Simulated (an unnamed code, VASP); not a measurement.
## Be2SbP3 in VASP and in the unnamed code

```
Be Sb P
1.0
     3.71380   -0.00410    0.00297
    -0.12099    5.92435    0.00527
    -1.07809   -2.20789   10.23772
Be Sb P
4 2 6
Direct
  0.87556 0.53073 0.50765
  0.04439 0.70267 0.21866
  0.94354 0.69815 0.90189
  0.09508 0.10888 0.30182
  0.55954 0.04690 0.60248
  0.47985 0.17473 0.98827
  0.41736 0.61963 0.81954
  0.61855 0.29488 0.33440
  0.40762 0.48334 0.60867
  0.53575 0.51788 0.19211
  0.01839 0.86735 0.44055
  0.00436 0.95486 0.08396
```

Change from the starting cell: the structure that the rattled cell fell into.

Alike in both runs: functional PBE; k mesh 6 × 4 × 2; occupations gaussian, width 0.1 eV; no spin polarisation.

The unnamed code relaxed the structure, and its values are those at the end. VASP's run is a single point on that final structure, the one shown.

```csv
,VASP,unnamed code
version,VASP 6.6.1,unnamed code
potentials or method,"VASP PAW PBE potentials, release 64 (Be, Sb, P)","scalar-relativistic, plane waves, PAW"
plane-wave cutoff (eV),520,420
valence electrons in the cell,48,68
```

VASP gave:

| Item | Value |
| --- | --- |
| gap on the k mesh at the Fermi level (eV) | none |
| pressure (GPa) | 0.0 |
| rms of the force components (eV/Å) | 0.017 |

**Question.** What did the unnamed code give for the same quantities?

**Answer.** gap on the k mesh at the Fermi level (eV): none; pressure (GPa): 0.0; rms of the force components (eV/Å): 0.007.

A gap of «none» marks a metal or a gap that the smearing closes. The functional is the same, so the differences come from potentials, cutoffs and numerics. VASP's potentials hold 48 valence electrons a cell and the unnamed code's 68, so a difference there can come from the potentials and not from the codes.

Spin-orbit coupling is off throughout.

Cost of the runs:

|  | VASP | unnamed code |
| --- | --- | --- |
| wall time | not given | 49 s |
| run on | 1 core | 1 thread |
| processor | Intel Xeon 6975P-C (Granite Rapids) | Intel Xeon 6975P-C (Granite Rapids) |
| launch command | `mpirun -np 1 vasp_std > vasp.out` | `dft run input.yaml --threads 1 --pin off --max-ram 2560MiB --backend cpu --events-out ev --progress --plain --runs-dir out` |

Each run was timed once on a shared host, so it is rough. The unnamed code's time covers its whole relaxation, of 4 steps. The unnamed code was a development build.
